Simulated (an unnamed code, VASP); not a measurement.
# Ba in VASP and in the unnamed code

INCAR

```
PREC = Accurate ; ENCUT = 600
EDIFF = 1E-6 ; ISMEAR = -1
SIGMA = 0.05 ; LREAL = F
LASPH = T ; NELM = 60
ALGO = Normal ; ISIF = 3
LWAVE = F ; LCHARG = F
GGA = PE ; IBRION = 2
NSW = 60 ; EDIFFG = -0.005
```

The input KPOINTS:

```
Automatic mesh
0
Gamma
  9 9 9
```

The input POSCAR:

```
Ba
1.0
    0.0000000000      4.2963101572      4.2963101572
    4.2963101572      0.0000000000      4.2963101572
    4.2963101572      4.2963101572      0.0000000000
Ba
2
Direct
   -0.1250000000     -0.1250000000     -0.1250000000
    0.1250000000      0.1250000000      0.1250000000
```

Input for the unnamed code:

```yaml
crystal:
  lattice:
    - [0.0, 4.2963101572, 4.2963101572]
    - [4.2963101572, 0.0, 4.2963101572]
    - [4.2963101572, 4.2963101572, 0.0]
  atoms:
    - { symbol: Ba, position: [-0.125, -0.125, -0.125] }
    - { symbol: Ba, position: [0.125, 0.125, 0.125] }
kpoints:
  mp_grid: { grid: [9, 9, 9] }
scf:
  occupations: { method: fermi_dirac, width: 0.05 }
hamiltonian:
  xc: pbe
  pseudopotentials: { kind: paw }
output:
  forces: true
  stress: true
  write_density: true
  write_potential: true
  elf: true
  volumetric_format: npy
relax:
  f_tol: 0.005
  max_steps: 40
  cell: {}
```

Alike in both runs: task relaxation of cell and atoms; functional PBE; k mesh 9 × 9 × 9; occupations fermi-dirac, width 0.05 eV; no spin polarisation.

```csv
,VASP,unnamed code
version,VASP 6.6.1,unnamed code
potentials or method,"VASP PAW PBE potentials, release 64 (Ba_sv)","PAW with the unnamed code's default frozen-core files, scalar-relativistic"
plane-wave cutoff (eV),600,420
valence electrons in the cell,20,20
```

```tsv
	VASP	unnamed code	unnamed code less VASP
relaxed volume (Å³/atom)	59.41	56.58	-2.832
relaxed length of the cell vector where the two differ most in proportion (Å)	5.518	5.429	-0.0891
```

Neither program's run includes spin-orbit coupling. Noted on VASP's run: the volume moved by over 15 %.

How long it took:

|  | VASP | unnamed code |
| --- | --- | --- |
| wall time | not given | 32 s |
| run on | 1 core | 1 thread |
| processor | AMD EPYC 7R13 (Zen 3) | Arm Neoverse V1 |
| launch command | `mpirun -np 1 vasp_std > vasp.out` | `dft run input.yaml --threads 1 --pin off --max-ram 2048MiB --backend cpu --events-out ev --progress --plain --runs-dir out` |

Each run was timed once on a shared host, so it is rough. The unnamed code's time covers its whole relaxation, of 7 steps. The unnamed code was a development build.
